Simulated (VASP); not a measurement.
Set up this calculation in VASP 6.6.1, as the native input.

```yaml
Task: single point
Functional: PBE
Potentials_or_basis: VASP PAW PBE potentials, release 64 (Gd, Mn_pv)
Cutoff: 520 eV
k_mesh: 8 × 8 × 8
Occupations: gaussian, width 0.05 eV
Spin: no spin polarisation
Hubbard_terms: Gd f U = 6.0 eV
Dipole_correction: no
Further_INCAR_settings: ALGO = Normal; EDIFF = 1e-06; NBANDS = 22
```

The structure of GdMn lies in POSCAR:

```
GdMn
1.0
    3.5623726939      0.0000000000      0.0000000000
    0.0000000000      3.5623726939      0.0000000000
    0.0000000000      0.0000000000      3.5623726939
Gd Mn
1 1
Direct
    0.0000000000      0.0000000000      0.0000000000
    0.5000000000      0.5000000000      0.5000000000
```

These files were run (other wordings do the same):

INCAR

```
PREC = Accurate ; ENCUT = 520
EDIFF = 1E-6 ; ISMEAR = 0
SIGMA = 0.05 ; LREAL = False
LASPH = True ; NELM = 150
ALGO = Normal ; ISIF = 2
LWAVE = False ; LCHARG = False
LMAXMIX = 6 ; LDAU = True
LDAUTYPE = 2 ; LDAUL = 3 -1
LDAUU = 6 0 ; LDAUJ = 0 0
LDAUPRINT = 1 ; GGA = PE
NBANDS = 22
```

KPOINTS

```
Automatic mesh
0
Gamma
  8 8 8
```

Potentials or basis: VASP PAW PBE potentials, release 64 (Gd, Mn_pv).

Run with:

```bash
$ cat potpaw_PBE.64/Gd/POTCAR potpaw_PBE.64/Mn_pv/POTCAR > POTCAR
$ mpirun -np 1 vasp_std > vasp.out
```

Results of the run:

```yaml
Pressure: -6.6 GPa
Band_gap_on_the_k_mesh: zero (an odd number of electrons rules out a gap without spin polarisation)
```

Caveat: the cell stands under tension; spin-orbit coupling is left out, which moves the levels of the heavy elements; the run has no spin polarisation; U without spin polarisation on a metal has little footing.

It took 4 min on 1 thread of Oxide Virtual Turin-like Processor, with other jobs on the host, peak memory 0.15 GiB.
